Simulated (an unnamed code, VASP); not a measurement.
# MgHgO2: VASP beside the unnamed code

```
Mg O Hg
1.0
     3.41234    0.00000    0.00000
     0.00000    3.41234    0.00000
     0.00000    0.00000    5.00244
Mg O Hg
1 2 1
Direct
  0.00000 0.00000 0.00000
  0.00000 0.50000 0.20155
  0.50000 0.00000 0.79845
  0.50000 0.50000 0.50000
```

Alike in both runs: task single point; functional PBE; k mesh 6 × 6 × 4; occupations fermi-dirac, width 0.02 eV; no spin polarisation.

|  | VASP | unnamed code |
| --- | --- | --- |
| version | VASP 6.6.1 | unnamed code |
| potentials or method | VASP PAW PBE potentials, release 64 (Mg, O, Hg) | plane waves, PAW |
| plane-wave cutoff (eV) | 520 | 420 |
| valence electrons in the cell | 26 | 42 |

```tsv
	VASP	unnamed code	unnamed code less VASP
pressure (GPa)	3.6	3.1	-0.42
rms of the force components (eV/Å)	0.060	0.016	-0.0433
```

The functional is the same, so the differences come from potentials, cutoffs and numerics. VASP's potentials hold 26 valence electrons a cell and the unnamed code's 42, so a difference there can come from the potentials and not from the codes.

Neither program's run includes spin-orbit coupling.

Run times:

|  | VASP | unnamed code |
| --- | --- | --- |
| wall time | not given | 2.2 s |
| run on | 1 core | 2 threads |
| processor | Intel Xeon Platinum 8259CL (Skylake/Cascade Lake) | Arm Neoverse V1 |
| launch command | `mpirun -np 1 vasp_std > vasp.out` | `dft run input.yaml --threads 2 --pin off --max-ram 2764MiB --backend cpu --events-out ev --progress --plain --runs-dir out` |

Each run was timed once on a host shared with other jobs, which can slow it. A time includes anything else that the run computed. The unnamed code was a development build. These times show the scale of the cost.
